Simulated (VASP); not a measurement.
A run of VASP 6.6.1 is set up as follows.

The input INCAR:

```
  PREC = Accurate
  ENCUT = 500
  EDIFF = 1E-6
  ISMEAR = -1
  SIGMA = 0.02
  LREAL = False
  LASPH = True
  NELM = 120
  ALGO = Normal
  ISIF = 2
  LWAVE = False
  LCHARG = False
  GGA = PE
  NBANDS = 15
  GGA_COMPAT = False
```

The input KPOINTS:

```
regular mesh
0
Gamma
  4 4 4
```

The input POSCAR:

```
CsBr
1.0
    4.2859390000     -0.0510910000      0.0430940000
   -0.0510910000      4.3540320000     -0.0485270000
    0.0430940000     -0.0485270000      4.3387570000
Cs Br
1 1
Direct
    0.0000000000      0.0000000000      0.0000000000
    0.5000000000      0.5000000000      0.5000000000
```

Potentials or basis: VASP PAW PBE potentials, release 64 (Cs_sv, Br).

Launch:

```console
$ cat potpaw_PBE.64/Cs_sv/POTCAR potpaw_PBE.64/Br/POTCAR > POTCAR
$ mpirun -np 1 vasp_std > vasp.out
```

Task: What does it give for the band gap on the k mesh?

Result: 4.37 eV (least direct gap 4.38 eV).

Task: Estimate the pressure.

Result: 0.7 GPa.

Stress tensor (GPa, compression positive):
```
 0.90  0.14 -0.11
 0.14  0.54  0.13
-0.11  0.13  0.62
```

Caveat: the cell differs from its parent crystal (the cell strained at random); spin-orbit coupling is left out, which moves the levels of the heavy elements. A k mesh can miss the band edges.

Cost: the PBE single point behind this (2 atoms in its input) needed 20 s (wall time) on one MPI rank of Intel Xeon Platinum 8375C (Ice Lake). The host was shared with other jobs, which can slow a run.
